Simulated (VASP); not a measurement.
A run of VASP 6.6.1 is set up as follows.

File INCAR:

```
  PREC = Accurate
  ENCUT = 520
  EDIFF = 1E-6
  ISMEAR = 0
  SIGMA = 0.15
  LREAL = False
  LASPH = True
  NELM = 80
  ALGO = Normal
  ISIF = 2
  LWAVE = False
  LCHARG = False
  GGA = PE
  NBANDS = 18
```

The input KPOINTS:

```
Automatic mesh
0
Gamma
  20 20 20
```

Contents of POSCAR:

```
Si2W
1.0
   -1.6144976568      1.6144976568      3.8940797704
    1.6144976568     -1.6144976568      3.8940797704
    1.6144976568      1.6144976568     -3.8940797704
Si W
2 1
Direct
    0.3345744059      0.3345744059      0.0000000000
    0.6654255941      0.6654255941      0.0000000000
    0.0000000000      0.0000000000      0.0000000000
```

Potentials or basis: VASP PAW PBE potentials, release 64 (Si, W_sv).

Launch:

```console
$ cat potpaw_PBE.64/Si/POTCAR potpaw_PBE.64/W_sv/POTCAR > POTCAR
$ mpirun -np 1 vasp_std > vasp.out
```

Q: What does it give for the band gap on the k mesh?

A: Zero (bands 11 and 12 overlap by 1.22 eV).

Q: Predict the largest force.

A: 0.031 eV/Å.

Q: Predict the pressure.

A: 2.6 GPa.

Stress tensor (GPa, compression positive):
```
1.10 0.00 0.00
0.00 1.10 0.00
0.00 0.00 5.62
```

Caveat: the cell differs from its parent crystal (strain -0.0100 x Voigt [0, 0, 1, 0, 0, 0]); spin-orbit coupling is left out, which moves the levels of the heavy elements.

Cost: the PBE single point behind this (3 atoms in its input) took 13 min of wall time on one MPI rank of Intel Xeon 8259CL. The host was shared with other jobs.
